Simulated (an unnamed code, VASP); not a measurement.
Two plane-wave programs on AlHF2

```
Al H F
1.0
     3.51222    0.00000    0.00000
    -1.75611    3.04167    0.00000
     0.00000    0.00000    3.35818
Al H F
1 1 2
Direct
  0.00000 0.00000 0.00000
  0.00000 0.00000 0.50000
  0.33333 0.66667 0.14820
  0.66667 0.33333 0.85180
```

Change from the starting cell: species swapped into the LiHfSe2 type (P-3m1, No. 164).

Alike in both runs: task relaxation of cell and atoms; functional PBE; k mesh 6 × 6 × 6; occupations gaussian, width 0.1 eV; no spin polarisation.

|  | VASP | unnamed code |
| --- | --- | --- |
| version | VASP 6.6.1 | unnamed code |
| potentials or method | VASP PAW PBE potentials, release 64 (Al, H, F) | scalar-relativistic, plane waves, PAW |
| plane-wave cutoff (eV) | 600 | 420 |
| valence electrons in the cell | 18 | 18 |

|  | VASP | unnamed code | unnamed code less VASP |
| --- | --- | --- | --- |
| gap on the k mesh at the Fermi level, each at its own relaxed structure (eV) | 3.61 | 3.63 | +0.023 |
| relaxed volume (Å³/atom) | 8.97 | 8.97 | 0.000 |
| relaxed length of the cell vector where the two differ most in proportion (Å) | 3.512 | 3.512 | 0.0000 |

Noted on VASP's run: the relaxation stopped at its first step, so nothing moved.

Time and hardware:

- unnamed code: 1.7 s of wall time on 1 thread of an Intel Xeon Platinum 8488C (Sapphire Rapids), started by `dft run input.yaml --threads 1 --pin off --max-ram 2560MiB --backend cpu --events-out ev --progress --plain --runs-dir out`.

Each run was timed once on a host shared with other jobs, which can slow it. The unnamed code's time covers its whole relaxation, of 2 steps. The unnamed code was a development build.
